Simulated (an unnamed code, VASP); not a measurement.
# BN: VASP beside the unnamed code

```
CELL_PARAMETERS angstrom
0.00000 2.15443 2.15443
2.15443 0.00000 2.15443
2.15443 2.15443 0.00000
ATOMIC_POSITIONS crystal
B 0.00000 0.00000 0.00000
N 0.25000 0.25000 0.25000
```

Alike in both runs: task relaxation of cell and atoms; functional r2SCAN; k mesh 15 × 15 × 15; occupations fermi-dirac, width 0.08 eV; no spin polarisation.

```csv
,VASP,unnamed code
version,VASP 6.6.1,unnamed code
potentials or method,"VASP PAW PBE potentials, release 64 (B, N)","PAW with the unnamed code's default frozen-core files, scalar-relativistic"
plane-wave cutoff (eV),600,500
valence electrons in the cell,8,8
```

The unnamed code gave:

| Quantity | Value |
| --- | --- |
| relaxed volume (Å³/atom) | 5.88 |
| relaxed cell length with the largest relative difference (Å) | 2.552 |

Problem. What did VASP give for the same quantities?

Solution. Relaxed volume (Å³/atom): 5.90; relaxed cell length with the largest relative difference (Å): 2.556.

VASP's potentials were made for PBE, not for r2SCAN.

Noted on VASP's run: the volume moved by over 15 %.

Time and hardware:

- unnamed code: 54 s of wall time on 1 thread of an Intel Xeon at 2.5 GHz (Skylake/Cascade Lake), started by `dft run input.yaml --threads 1 --pin off --max-ram 2048MiB --backend cpu --events-out ev --progress --plain --runs-dir out`.

Each time is that of a single run on a shared host, so it is rough. The unnamed code's time covers its whole relaxation, of 7 steps. The unnamed code was a development build.
